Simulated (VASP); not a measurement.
# Ge (Imma) in VASP: single point with PBEsol

Aim: the single point of Ge with PBEsol.

Everything below comes from runs of VASP 6.6.1. Logs are shortened: lines on timing, memory, paths and dates and some standing lists are left out, and cuts for length are marked.

## (1) The cell of the first run

The typed cell holds 2 atoms: a = 3.574 Å, b = 3.574 Å, c = 3.574 Å, α = 97.40°, β = 97.46°, γ = 137.85°.

## (2) Single point, PBEsol (strain -0.080 along x and y, -0.080 along z)

Contents of INCAR:

```
SYSTEM = Ge
PREC = Accurate ; ENCUT = 520
EDIFF = 1E-7 ; ISMEAR = 0
SIGMA = 0.15 ; LREAL = .FALSE.
LASPH = .TRUE. ; NELM = 100
ALGO = Normal ; ISIF = 2
LWAVE = .FALSE. ; LCHARG = .FALSE.
GGA = PS ; NBANDS = 21
```

Contents of KPOINTS:

```
Automatic mesh
0
G
  24 24 24
  0 0 0
```

Contents of POSCAR:

```
Ge
1.0
   -2.3586623670      2.3571431472      1.2850552247
    2.3586623670     -2.3571431472      1.2850552247
    2.3586623670      2.3571431472     -1.2850552247
Ge
2
Direct
    0.1246462106      0.8746462106      0.2500000000
    0.8753537894      0.1253537894      0.7500000000
```

Potentials or basis: VASP PAW PBE potentials, release 64 (Ge_d).

On the command line:

```sh
> cat potpaw_PBE.64/Ge_d/POTCAR > POTCAR
> mpirun -np 1 vasp_std > vasp.out
```

OUTCAR:

```text
SYSTEM = Ge
   PREC = Accurate
   ENCUT = 520
   EDIFF = 1E-7
   ISMEAR = 0
   LREAL = .FALSE.
   LASPH = .TRUE.
   NELM = 100
   ISIF = 2
   GGA = PS

 ion  position               nearest neighbor table
   1  0.125  0.875  0.250-   2 2.44   2 2.44   2 2.44   2 2.44
   2  0.875  0.125  0.750-   1 2.44   1 2.44   1 2.44   1 2.44

  LATTYP: Found a body centered orthorhombic cell.
 ALAT       =     2.5701104494
 B/A-ratio  =     1.8342738132
 C/A-ratio  =     1.8354560346

  Lattice vectors:

 A1 = (  -2.3586623670,   2.3571431472,  -1.2850552247)
 A2 = (  -2.3586623670,  -2.3571431472,   1.2850552247)
 A3 = (   2.3586623670,   2.3571431472,   1.2850552247)

Analysis of symmetry for initial positions (statically):
=====================================================================
 Subroutine PRICEL returns:
 Original cell was already a primitive cell.

 Routine SETGRP: Setting up the symmetry group for a
 body centered orthorhombic supercell.

 Subroutine GETGRP returns: Found  8 space group operations
 (whereof  4 operations were pure point group operations)
 out of a pool of  8 trial point group operations.

The static configuration has the point symmetry C_2h.
 The point group associated with its full space group is D_2h.

Analysis of symmetry for dynamics (positions and initial velocities):
=====================================================================
 Subroutine PRICEL returns:
 Original cell was already a primitive cell.

 Routine SETGRP: Setting up the symmetry group for a
 body centered orthorhombic supercell.

 Subroutine GETGRP returns: Found  8 space group operations
 (whereof  4 operations were pure point group operations)
 out of a pool of  8 trial point group operations.

The dynamic configuration has the point symmetry C_2h.
 The point group associated with its full space group is D_2h.

 Subroutine INISYM returns: Found  8 space group operations
 (whereof  4 operations are pure point group operations),
 and found     1 'primitive' translations

----------------------------------------------------------------------------------------

                                     Primitive cell

  volume of cell :      28.5781

  direct lattice vectors                    reciprocal lattice vectors
    -2.358662367  2.357143147  1.285055225     0.000000000  0.212121186  0.389088337
     2.358662367 -2.357143147  1.285055225     0.211984558  0.000000000  0.389088337
     2.358662367  2.357143147 -1.285055225     0.211984558  0.212121186  0.000000000

  length of vectors
     3.573622659  3.573622659  3.573622659     0.443153620  0.443088238  0.299888063

  position of ions in fractional coordinates (direct lattice)
     0.124646211  0.874646211  0.250000000
     0.875353789  0.125353789  0.750000000

  ion indices of the primitive-cell ions
   primitive index   ion index
                 1           1
                 2           2

----------------------------------------------------------------------------------------

 KPOINTS: Automatic mesh

Automatic generation of k-mesh.
 Grid dimensions read from file:
 generate k-points for:   24   24   24

 Generating k-lattice:

  Cartesian coordinates                     Fractional coordinates (reciprocal lattice)
     0.000000000  0.008838383  0.016212014     0.041666667  0.000000000  0.000000000
     0.008832690  0.000000000  0.016212014     0.000000000  0.041666667  0.000000000
     0.008832690  0.008838383  0.000000000     0.000000000  0.000000000  0.041666667

  Length of vectors
     0.018464734  0.018462010  0.012495336

  Shift w.r.t. Gamma in fractional coordinates (k-lattice)
     0.000000000  0.000000000  0.000000000

 Subroutine IBZKPT returns following result:
 ===========================================

 Found   1963 irreducible k-points:

 Following reciprocal coordinates:
            Coordinates               Weight
  0.000000  0.000000  0.000000      1.000000
  0.041667 -0.000000  0.000000      4.000000
  0.083333  0.000000 -0.000000      4.000000
  0.125000  0.000000  0.000000      4.000000
  0.166667  0.000000 -0.000000      4.000000
  0.208333  0.000000 -0.000000      4.000000
[... 16 lines left out ...]
  0.375000  0.041667  0.000000      8.000000
  0.416667  0.041667  0.000000      8.000000
 [... further k-points ...]
   k-points           NKPTS =   1963   k-points in BZ     NKDIM =   1963   number of bands    NBANDS=     21
   number of dos      NEDOS =    301   number of ions     NIONS =      2
   total plane-waves  NPLWV =  21952
   dimension x,y,z NGX =    28 NGY =   28 NGZ =   28
   dimension x,y,z NGXF=    56 NGYF=   56 NGZF=   56
   ions per type =               2
   NGX,Y,Z   is equivalent  to a cutoff of  13.03, 13.03, 13.03 a.u.
   NGXF,Y,Z  is equivalent  to a cutoff of  26.05, 26.05, 26.05 a.u.
 SYSTEM =  Ge
   PREC   = accura    normal or accurate (medium, high low for compatibility)
   ISTART =      0    job   : 0-new  1-cont  2-samecut
   ICHARG =      2    charge: 1-file 2-atom 10-const
   ISPIN  =      1    spin polarized calculation?
   LNONCOLLINEAR =      F non collinear calculations
   LSORBIT =      F    spin-orbit coupling
   LASPH  =      T    aspherical Exc in radial PAW
   ENCUT  =  520.0 eV  38.22 Ry    6.18 a.u.   6.64  6.64  6.64*2*pi/ulx,y,z
   NELM   =    100;   NELMIN=  2; NELMDL= -5     # of ELM steps
   EDIFF  = 0.1E-06   stopping-criterion for ELM
   LREAL  =      F    real-space projection
   EDIFFG = 0.1E-05   stopping-criterion for IOM
   NSW    =      0    number of steps for IOM
   IBRION =     -1    ionic relax: 0-MD 1-quasi-New 2-CG
   NFREE  =      0    steps in history (QN), initial steepest desc. (CG)
   ISIF   =      2    stress and relaxation
   ISYM   =      2    0-nonsym 1-usesym 2-fastsym
   POTIM  = 0.5000    time-step for ionic-motion
   TEBEG  =    0.0;   TEEND  =   0.0 temperature during run
   PSTRESS=    0.0 pullay stress
   NELECT =      28.0000    total number of electrons
   NUPDOWN=      -1.0000    fix difference up-down
   EMIN   =  10.00;   EMAX   =-10.00  energy-range for DOS
   EFERMI =   0.00;   METHOD = LEGACY
   ISMEAR =     0;   SIGMA  =   0.15  broadening in eV -4-tet -1-fermi 0-gaus
   EFERMI_NEDOS =   21; number of points for ismear=-14 and -15
   IALGO  =     38    algorithm
   IMIX   =      4    mixing-type and parameters
     AMIX     =   0.40;   BMIX     =  1.00
     AMIX_MAG =   1.60;   BMIX_MAG =  1.00
  volume/ion in A,a.u.               =      14.29        96.43
  Fermi-wavevector in a.u.,A,eV,Ry     =   1.625984  3.072665 35.971420  2.643825
  Thomas-Fermi vector in A             =   2.719018
   LORBIT       =      0    0 simple, 1 ext, 2 COOP (PROOUT), +10 PAW based schemes
   GGA     = PS    functional components
   LHFCALC =     F    Hartree Fock is set to
   AEXX    =    0.0000 exact exchange contribution
   IVDW    =     0    specifies the selected vdW correction
   LEPSILON=     F    determine dielectric tensor
   LRPA    =     F    only Hartree local field effects (RPA)
 non-spin polarized calculation
 Gauss-broadening in eV      SIGMA  =   0.15
  energy-cutoff  :      520.00
  volume of cell :       28.58
 maximum number of plane-waves:       788
   NGX = 13   NGY = 13   NGZ = 13

 number of electron      27.9999982 magnetization

 Free energy of the ion-electron system (eV)
  ---------------------------------------------------
  ext. energy  EPLUGINS =         0.00000000
  ---------------------------------------------------
  free energy    TOTEN  =        -8.82993132 eV

  energy without entropy =       -8.82315522  energy(sigma->0) =       -8.82654327

 E-fermi :   9.9538     XC(G=0): -12.8543

 val. band max:        9.9535030108   @ k =   0.5000  -0.2500   0.0833
 cond. band min:       9.9578675729   @ k =   0.0833   0.1250   0.0417
 fundamental gap:      0.0043645621
 Fermi energy:         9.9538194226

 k-point     1 :       0.0000    0.0000    0.0000
  band No.  band energies     occupation
      1     -15.1820      2.00000
      2     -15.0704      2.00000
      3     -15.0565      2.00000
      4     -15.0224      2.00000
      5     -14.7960      2.00000
      6     -14.7947      2.00000
[... 13 lines left out ...]
     20      23.0604      0.00000
     21      24.0292      0.00000

 k-point     2 :       0.0417   -0.0000    0.0000
  band No.  band energies     occupation
      1     -15.1806      2.00000
      2     -15.0658      2.00000
      3     -15.0543      2.00000
      4     -15.0162      2.00000
      5     -14.8012      2.00000
      6     -14.8006      2.00000
[... 13 lines left out ...]
     20      23.0594      0.00000
     21      24.3440      0.00000

 k-point     3 :       0.0833    0.0000   -0.0000
  band No.  band energies     occupation
      1     -15.1765      2.00000
      2     -15.0526      2.00000
      3     -15.0479      2.00000
      4     -14.9989      2.00000
      5     -14.8135      2.00000
      6     -14.8116      2.00000
[... 13 lines left out ...]
     20      22.7108      0.00000
     21      23.1420      0.00000

 k-point     4 :       0.1250    0.0000    0.0000
  band No.  band energies     occupation
      1     -15.1695      2.00000
      2     -15.0376      2.00000
      3     -15.0323      2.00000
      4     -14.9731      2.00000
      5     -14.8305      2.00000
      6     -14.8221      2.00000
[... 13 lines left out ...]
     20      21.7959      0.00000
     21      22.2006      0.00000

 k-point     5 :       0.1667    0.0000   -0.0000
  band No.  band energies     occupation
      1     -15.1597      2.00000
      2     -15.0244      2.00000
      3     -15.0082      2.00000
      4     -14.9442      2.00000
      5     -14.8500      2.00000
      6     -14.8280      2.00000
[... 13 lines left out ...]
     20      20.9189      0.00000
     21      21.8752      0.00000

 k-point     6 :       0.2083    0.0000   -0.0000
  band No.  band energies     occupation
      1     -15.1481      2.00000
      2     -15.0095      2.00000
      3     -14.9853      2.00000
      4     -14.9205      2.00000
      5     -14.8704      2.00000
      6     -14.8246      2.00000
[... 13 lines left out ...]
     20      20.1597      0.00000
     21      22.0380      0.00000

 k-point     7 :       0.2500    0.0000    0.0000
  band No.  band energies     occupation
      1     -15.1358      2.00000
      2     -14.9949      2.00000
      3     -14.9692      2.00000
      4     -14.9109      2.00000
      5     -14.8891      2.00000
      6     -14.8169      2.00000
[... 13 lines left out ...]
     20      19.5234      0.00000
     21      22.4748      0.00000
[... 291 lines left out ...]
      1     -15.1305      2.00000
      2     -14.9883      2.00000
      3     -14.9598      2.00000
      4     -14.9070      2.00000
      5     -14.9005      2.00000
      6     -14.8301      2.00000
[... 13 lines left out ...]
     20      18.9331      0.00000
     21      22.6561      0.00000

 k-point    21 :       0.2917    0.0417   -0.0000
  band No.  band energies     occupation
      1     -15.1206      2.00000
      2     -14.9845      2.00000
      3     -14.9580      2.00000
      4     -14.9209      2.00000
      5     -14.9085      2.00000
      6     -14.8414      2.00000
[... 13 lines left out ...]
     20      18.5940      0.00000
     21      23.3467      0.00000

 k-point    22 :       0.3333    0.0417    0.0000
  band No.  band energies     occupation
      1     -15.1123      2.00000
      2     -14.9899      2.00000
      3     -14.9578      2.00000
      4     -14.9400      2.00000
      5     -14.9027      2.00000
      6     -14.8517      2.00000
[... 13 lines left out ...]
     20      19.1422      0.00000
     21      24.1286      0.00000

 k-point    23 :       0.3750    0.0417    0.0000
  band No.  band energies     occupation
      1     -15.1051      2.00000
      2     -14.9980      2.00000
      3     -14.9719      2.00000
      4     -14.9437      2.00000
      5     -14.8917      2.00000
      6     -14.8598      2.00000
[... 13 lines left out ...]
     20      20.4964      0.00000
     21      24.9474      0.00000

 k-point    24 :       0.4167    0.0417    0.0000
  band No.  band energies     occupation
      1     -15.0983      2.00000
      2     -15.0042      2.00000
      3     -14.9899      2.00000
      4     -14.9403      2.00000
      5     -14.8811      2.00000
      6     -14.8650      2.00000
[... 13 lines left out ...]
     20      21.9677      0.00000
     21      24.8089      0.00000

 [... further k-points ...]
[... 5 lines left out ...]
  --------------------------------------------------------------------------------------
  -------------------------------------------------------------------------------------
  Total        6.2842487      6.3073885      6.3370567      0.0000000      0.0000000      0.0000000
  in kB      352.3144250    353.6117141    355.2750089      0.0000000      0.0000000      0.0000000
  external PRESSURE =     353.7337160 kB  Pullay stress =       0.0000000 kB

 VOLUME and BASIS-vectors are now :
 -----------------------------------------------------------------------------
  energy-cutoff  :      520.00
  volume of cell :       28.58
      direct lattice vectors                 reciprocal lattice vectors
    -2.358662367  2.357143147  1.285055225     0.000000000  0.212121186  0.389088337
     2.358662367 -2.357143147  1.285055225     0.211984558  0.000000000  0.389088337
     2.358662367  2.357143147 -1.285055225     0.211984558  0.212121186  0.000000000

 POSITION                                       TOTAL-FORCE (eV/Angst)
 -----------------------------------------------------------------------------------
      2.35866     -1.17857      0.96288         0.000000     -0.000000     -0.001529
     -0.00000      3.53571      0.32217        -0.000000      0.000000      0.001529
 -----------------------------------------------------------------------------------
    total drift:                                0.000000     -0.000000      0.000000

  FREE ENERGIE OF THE ION-ELECTRON SYSTEM (eV)
  ---------------------------------------------------
  free  energy   TOTEN  =        -8.8299313176 eV

  energy  without entropy=       -8.8231552168  energy(sigma->0) =       -8.82654327
```

Wall time 33 min (1 thread of Intel Xeon 8259CL, shared host); peak memory 0.93 GiB.

What came out:

- Free energy: -8.8299 eV
- Pressure: 35.4 GPa
- Band gap on the k mesh: zero (bands 14 and 15 overlap by 7.38 eV)

Stress tensor (GPa, compression positive):
```
35.23  0.00  0.00
 0.00 35.36  0.00
 0.00  0.00 35.53
```

Levels at points of the mesh, in eV from the Fermi level:
```csv
k point,band 11,band 12,band 13,band 14,band 15,band 16,band 17,band 18
"(0.00, 0.00, 0.00)",-15.90,-3.21,-3.20,-3.09,2.59,9.47,9.50,10.29
"(0.50, 0.00, 0.00)",-8.88,-7.89,-2.74,-2.19,-2.01,1.96,4.50,6.97
"(0.00, 0.50, 0.00)",-8.89,-7.89,-2.73,-2.18,-2.00,1.95,4.49,6.95
"(0.50, 0.50, 0.00)",-12.49,-12.49,0.51,0.51,2.57,2.57,9.08,9.08
"(0.50, 0.50, 0.50)",-9.83,-9.81,-7.89,-7.89,7.19,7.20,14.46,14.48
```

Caveat: the cell differs from its parent crystal (strain -0.080 along x and y, -0.080 along z); the cell stands under pressure; the PAW data sets were made with another functional, which shifts forces and pressure a little.
